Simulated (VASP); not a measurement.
# Bi3B5 (Im-3m) in VASP: relaxation of cell and atoms with PBE

Aim: the relaxation of cell and atoms of Bi3B5 with PBE.

Program: VASP 6.6.1. These are calculated values, not measurements. Logs are shortened: lines on timing, memory, paths and dates and some standing lists are left out, and cuts for length are marked.

### 1 The cell of the first run

It takes space group Im-3m (No. 229, cubic). The conventional cell has a = 6.339 Å, b = 6.339 Å, c = 6.339 Å, α = 90.00°, β = 90.00°, γ = 90.00°. Within 3.6 Å of B (site symmetry m-3m) lie 8 B at 2.74 Å and 6 Bi at 3.17 Å. Within 3.6 Å of B (site symmetry -3m) lie 8 B at 2.74 to 3.17 Å and 6 Bi at 2.74 Å. Within 3.6 Å of Bi (site symmetry 4/mmm) lie 10 B at 2.74 to 3.17 Å and 4 Bi at 3.17 Å.

### 2 Relaxation of cell and atoms, PBE

Contents of INCAR:

```
SYSTEM = Bi3B5
PREC = Accurate
ENCUT = 600
EDIFF = 1E-6
ISMEAR = 0
SIGMA = 0.1
LREAL = .False.
LASPH = .True.
NELM = 100
ALGO = Normal
ISIF = 3
LWAVE = .False.
LCHARG = .False.
GGA = PE
IBRION = 2
NSW = 100
EDIFFG = -0.01
```

Contents of KPOINTS:

```
Automatic mesh
0
Gamma
  8 8 8
  0.5 0.5 0.5
```

Contents of POSCAR:

```
Bi3B5
1.0
   -3.1694731900      3.1694731900      3.1694731900
    3.1694731900     -3.1694731900      3.1694731900
    3.1694731900      3.1694731900     -3.1694731900
B Bi
5 3
Direct
    0.0000000000      0.0000000000      0.0000000000
    0.0000000000      0.0000000000      0.5000000000
    0.0000000000      0.5000000000      0.0000000000
    0.5000000000      0.0000000000      0.0000000000
    0.5000000000      0.5000000000      0.5000000000
    0.0000000000      0.5000000000      0.5000000000
    0.5000000000      0.5000000000      0.0000000000
    0.5000000000      0.0000000000      0.5000000000
```

Potentials or basis: VASP PAW PBE potentials, release 64 (B, Bi_d).

Run with:

```console
cat potpaw_PBE.64/B/POTCAR potpaw_PBE.64/Bi_d/POTCAR > POTCAR
mpirun -np 1 vasp_std > vasp.out
```

OUTCAR:

```text
SYSTEM = Bi3B5
   PREC = Accurate
   ENCUT = 600
   EDIFF = 1E-6
   ISMEAR = 0
   LREAL = .False.
   LASPH = .True.
   NELM = 100
   ISIF = 3
   GGA = PE
   IBRION = 2
   NSW = 100
   EDIFFG = -0.01

 ion  position               nearest neighbor table
   1  0.000  0.000  0.000-
   2  0.000  0.000  0.500-   6 2.74   7 2.74   8 2.74   6 2.74   8 2.74   7 2.74
   3  0.000  0.500  0.000-   6 2.74   7 2.74   8 2.74   6 2.74   7 2.74   8 2.74
   4  0.500  0.000  0.000-   6 2.74   7 2.74   8 2.74   8 2.74   7 2.74   6 2.74
   5  0.500  0.500  0.500-   6 2.74   7 2.74   8 2.74   7 2.74   8 2.74   6 2.74
   6  0.000  0.500  0.500-   2 2.74   3 2.74   4 2.74   5 2.74   3 2.74   2 2.74   5 2.74   4 2.74
                             7 3.17   7 3.17   8 3.17   8 3.17
   7  0.500  0.500  0.000-   2 2.74   3 2.74   4 2.74   5 2.74   5 2.74   4 2.74   3 2.74   2 2.74
                             8 3.17   6 3.17   6 3.17   8 3.17
   8  0.500  0.000  0.500-   2 2.74   3 2.74   4 2.74   5 2.74   4 2.74   5 2.74   2 2.74   3 2.74
                             7 3.17   6 3.17   6 3.17   7 3.17

  LATTYP: Found a body centered cubic cell.
 ALAT       =     6.3389463800

  Lattice vectors:

 A1 = (  -3.1694731900,   3.1694731900,   3.1694731900)
 A2 = (   3.1694731900,  -3.1694731900,   3.1694731900)
 A3 = (   3.1694731900,   3.1694731900,  -3.1694731900)

Analysis of symmetry for initial positions (statically):
=====================================================================
 Subroutine PRICEL returns:
 Original cell was already a primitive cell.

 Routine SETGRP: Setting up the symmetry group for a
 body centered cubic supercell.

 Subroutine GETGRP returns: Found 48 space group operations
 (whereof 48 operations were pure point group operations)
 out of a pool of 48 trial point group operations.

The static configuration has the point symmetry O_h .

Analysis of symmetry for dynamics (positions and initial velocities):
=====================================================================
 Subroutine PRICEL returns:
 Original cell was already a primitive cell.

 Routine SETGRP: Setting up the symmetry group for a
 body centered cubic supercell.

 Subroutine GETGRP returns: Found 48 space group operations
 (whereof 48 operations were pure point group operations)
 out of a pool of 48 trial point group operations.

The dynamic configuration has the point symmetry O_h .

 Subroutine INISYM returns: Found 48 space group operations
 (whereof 48 operations are pure point group operations),
 and found     1 'primitive' translations

----------------------------------------------------------------------------------------

                                     Primitive cell

  volume of cell :     127.3565

  direct lattice vectors                    reciprocal lattice vectors
    -3.169473190  3.169473190  3.169473190     0.000000000  0.157754923  0.157754923
     3.169473190 -3.169473190  3.169473190     0.157754923  0.000000000  0.157754923
     3.169473190  3.169473190 -3.169473190     0.157754923  0.157754923  0.000000000

  length of vectors
     5.489688598  5.489688598  5.489688598     0.223099152  0.223099152  0.223099152

  position of ions in fractional coordinates (direct lattice)
     0.000000000  0.000000000  0.000000000
     0.000000000  0.000000000  0.500000000
     0.000000000  0.500000000  0.000000000
     0.500000000  0.000000000  0.000000000
     0.500000000  0.500000000  0.500000000
     0.000000000  0.500000000  0.500000000
     0.500000000  0.500000000  0.000000000
     0.500000000  0.000000000  0.500000000

  ion indices of the primitive-cell ions
   primitive index   ion index
                 1           1
                 2           2
                 3           3
                 4           4
                 5           5
                 6           6
                 7           7
                 8           8

----------------------------------------------------------------------------------------

 KPOINTS: Automatic mesh

Automatic generation of k-mesh.
 Grid dimensions read from file:
 generate k-points for:    8    8    8

 Generating k-lattice:

  Cartesian coordinates                     Fractional coordinates (reciprocal lattice)
     0.000000000  0.019719365  0.019719365     0.125000000  0.000000000  0.000000000
     0.019719365  0.000000000  0.019719365     0.000000000  0.125000000  0.000000000
     0.019719365  0.019719365  0.000000000     0.000000000  0.000000000  0.125000000

  Length of vectors
     0.027887394  0.027887394  0.027887394

  Shift w.r.t. Gamma in fractional coordinates (k-lattice)
     0.500000000  0.500000000  0.500000000

 Subroutine IBZKPT returns following result:
 ===========================================

 Found     26 irreducible k-points:

 Following reciprocal coordinates:
            Coordinates               Weight
  0.062500  0.062500  0.062500      8.000000
  0.187500  0.062500  0.062500     24.000000
  0.312500  0.062500  0.062500     24.000000
  0.437500  0.062500  0.062500     12.000000
 -0.062500  0.062500  0.062500      6.000000
  0.187500  0.187500  0.062500     24.000000
[... 16 lines left out ...]
 -0.312500  0.312500  0.312500      6.000000
 -0.437500  0.437500  0.312500     24.000000
 [... further k-points ...]
   k-points           NKPTS =     26   k-points in BZ     NKDIM =     26   number of bands    NBANDS=     36
   number of dos      NEDOS =    301   number of ions     NIONS =      8
   total plane-waves  NPLWV = 110592
   dimension x,y,z NGX =    48 NGY =   48 NGZ =   48
   dimension x,y,z NGXF=    96 NGYF=   96 NGZF=   96
   ions per type =               5   3
   NGX,Y,Z   is equivalent  to a cutoff of  14.54, 14.54, 14.54 a.u.
   NGXF,Y,Z  is equivalent  to a cutoff of  29.07, 29.07, 29.07 a.u.
 SYSTEM =  Bi3B5
   PREC   = accura    normal or accurate (medium, high low for compatibility)
   ISTART =      0    job   : 0-new  1-cont  2-samecut
   ICHARG =      2    charge: 1-file 2-atom 10-const
   ISPIN  =      1    spin polarized calculation?
   LNONCOLLINEAR =      F non collinear calculations
   LSORBIT =      F    spin-orbit coupling
   LASPH  =      T    aspherical Exc in radial PAW
   ENCUT  =  600.0 eV  44.10 Ry    6.64 a.u.  10.96 10.96 10.96*2*pi/ulx,y,z
   NELM   =    100;   NELMIN=  2; NELMDL= -5     # of ELM steps
   EDIFF  = 0.1E-05   stopping-criterion for ELM
   LREAL  =      F    real-space projection
   EDIFFG = -.1E-01   stopping-criterion for IOM
   NSW    =    100    number of steps for IOM
   IBRION =      2    ionic relax: 0-MD 1-quasi-New 2-CG
   NFREE  =      1    steps in history (QN), initial steepest desc. (CG)
   ISIF   =      3    stress and relaxation
   ISYM   =      2    0-nonsym 1-usesym 2-fastsym
   POTIM  = 0.5000    time-step for ionic-motion
   TEBEG  =    0.0;   TEEND  =   0.0 temperature during run
   PSTRESS=    0.0 pullay stress
   NELECT =      60.0000    total number of electrons
   NUPDOWN=      -1.0000    fix difference up-down
   EMIN   =  10.00;   EMAX   =-10.00  energy-range for DOS
   EFERMI =   0.00;   METHOD = LEGACY
   ISMEAR =     0;   SIGMA  =   0.10  broadening in eV -4-tet -1-fermi 0-gaus
   EFERMI_NEDOS =   21; number of points for ismear=-14 and -15
   IALGO  =     38    algorithm
   IMIX   =      4    mixing-type and parameters
     AMIX     =   0.40;   BMIX     =  1.00
     AMIX_MAG =   1.60;   BMIX_MAG =  1.00
  volume/ion in A,a.u.               =      15.92       107.43
  Fermi-wavevector in a.u.,A,eV,Ry     =   1.273850  2.407227 22.078077  1.622693
  Thomas-Fermi vector in A             =   2.406650
   LORBIT       =      0    0 simple, 1 ext, 2 COOP (PROOUT), +10 PAW based schemes
   GGA     = PE    functional components
   LHFCALC =     F    Hartree Fock is set to
   AEXX    =    0.0000 exact exchange contribution
   IVDW    =     0    specifies the selected vdW correction
   LEPSILON=     F    determine dielectric tensor
   LRPA    =     F    only Hartree local field effects (RPA)
 conjugate gradient relaxation of ions
 non-spin polarized calculation
 Gauss-broadening in eV      SIGMA  =   0.10
  energy-cutoff  :      600.00
  volume of cell :      127.36
 maximum number of plane-waves:      4281
 NGX is ok and might be reduce to    48

--------------------------------------- Ionic step        1  -------------------------------------------

 number of electron      60.0000013 magnetization

 Free energy of the ion-electron system (eV)
  ---------------------------------------------------
  ext. energy  EPLUGINS =         0.00000000
  ---------------------------------------------------
  free energy    TOTEN  =       -28.78298721 eV

  energy without entropy =      -28.76632406  energy(sigma->0) =      -28.77465564

------------------------ aborting loop because EDIFF is reached ----------------------------------------

  FORCE on cell =-STRESS in cart. coord.  units (eV):
  Direction    XX          YY          ZZ          XY          YZ          ZX
  --------------------------------------------------------------------------------------
  -------------------------------------------------------------------------------------
  Total        3.1795748      3.1795748      3.1795748     -0.0000000      0.0000000     -0.0000000
  in kB       39.9998526     39.9998526     39.9998526     -0.0000000      0.0000000     -0.0000000
  external PRESSURE =      39.9998526 kB  Pullay stress =       0.0000000 kB
[... 69 lines left out ...]
  energy  without entropy=      -28.8347371327  energy(sigma->0) =      -28.84404179

--------------------------------------- Ionic step        3  -------------------------------------------

 number of electron      59.9999990 magnetization

 Free energy of the ion-electron system (eV)
  ---------------------------------------------------
  ext. energy  EPLUGINS =         0.00000000
  ---------------------------------------------------
  free energy    TOTEN  =       -28.85639810 eV

  energy without entropy =      -28.83803408  energy(sigma->0) =      -28.84721609

 E-fermi :   7.3647     XC(G=0): -10.8909

 val. band max:        7.3550511778   @ k =  -0.4375  -0.4375   0.1875
 cond. band min:       7.3773383450   @ k =  -0.4375  -0.4375   0.1875
 fundamental gap:      0.0222871672
 Fermi energy:         7.3646741127

 k-point     1 :       0.0625    0.0625    0.0625
  band No.  band energies     occupation
      1     -15.8735      2.00000
      2     -15.8735      2.00000
      3     -15.7566      2.00000
      4     -15.7556      2.00000
      5     -15.7556      2.00000
      6     -15.7178      2.00000
[... 925 lines left out ...]
     35       8.9949      0.00000
     36       9.3901      0.00000

 [... further k-points ...]

------------------------ aborting loop because EDIFF is reached ----------------------------------------

  FORCE on cell =-STRESS in cart. coord.  units (eV):
  Direction    XX          YY          ZZ          XY          YZ          ZX
  --------------------------------------------------------------------------------------
  -------------------------------------------------------------------------------------
  Total        0.0092924      0.0092924      0.0092924     -0.0000000     -0.0000000     -0.0000000
  in kB        0.1115306      0.1115306      0.1115306     -0.0000000     -0.0000000     -0.0000000
  external PRESSURE =       0.1115306 kB  Pullay stress =       0.0000000 kB
[... 23 lines left out ...]
  FREE ENERGIE OF THE ION-ELECTRON SYSTEM (eV)
  ---------------------------------------------------
  free  energy   TOTEN  =       -28.8563981039 eV

  energy  without entropy=      -28.8380340762  energy(sigma->0) =      -28.84721609

 reached required accuracy - stopping structural energy minimisation
```

Run time: 3.2 min. Hardware: 1 thread of Intel Xeon 6975P-C (Granite Rapids), shared host; peak memory 0.4 GiB.

What came out:

* Free energy: -28.8564 eV
* Relaxed volume: 16.69 Å³/atom
* Relaxed cell: a = 5.576 Å, b = 5.576 Å, c = 5.576 Å, α = 109.47°, β = 109.47°, γ = 109.47°
* Space group after relaxing (to 0.1 Å): Im-3m (No. 229)
* Energy gained by relaxing: 9.2 meV/atom
* Ionic steps: 3
* Pressure after relaxing: 0.0 GPa
* Band gap on the k mesh: zero (bands 30 and 31 overlap by 2.94 eV)

The path:
| step | energy change (eV) | largest force (eV/Å) | pressure (GPa) | volume (Å³) |
| --- | --- | --- | --- | --- |
| 1 | 0.0000 | 0.0000 | 4.00 | 127.36 |
| 2 | -0.0704 | 0.0000 | -0.74 | 134.82 |
| 3 | -0.0734 | 0.0000 | 0.01 | 133.49 |

Final structure:
```
B Bi
1.0
    -3.21954    3.21954    3.21954
     3.21954   -3.21954    3.21954
     3.21954    3.21954   -3.21954
B Bi
5 3
Cartesian
  0.0000 0.0000 0.0000
  1.6098 1.6098 -1.6098
  1.6098 -1.6098 1.6098
  -1.6098 1.6098 1.6098
  1.6098 1.6098 1.6098
  3.2195 0.0000 0.0000
  0.0000 0.0000 3.2195
  0.0000 3.2195 0.0000
```

Levels at points of the mesh, in eV from the Fermi level:
| k point | band 28 | band 29 | band 30 | band 31 | band 32 | band 33 |
| --- | --- | --- | --- | --- | --- | --- |
| (0.06, 0.06, 0.06) | -3.19 | -2.14 | -0.58 | -0.58 | 0.89 | 2.35 |

Caveat: spin-orbit coupling is left out, which moves the levels of the heavy elements.

The gap in the log of VASP goes by the Fermi energy; the results here count the filled bands.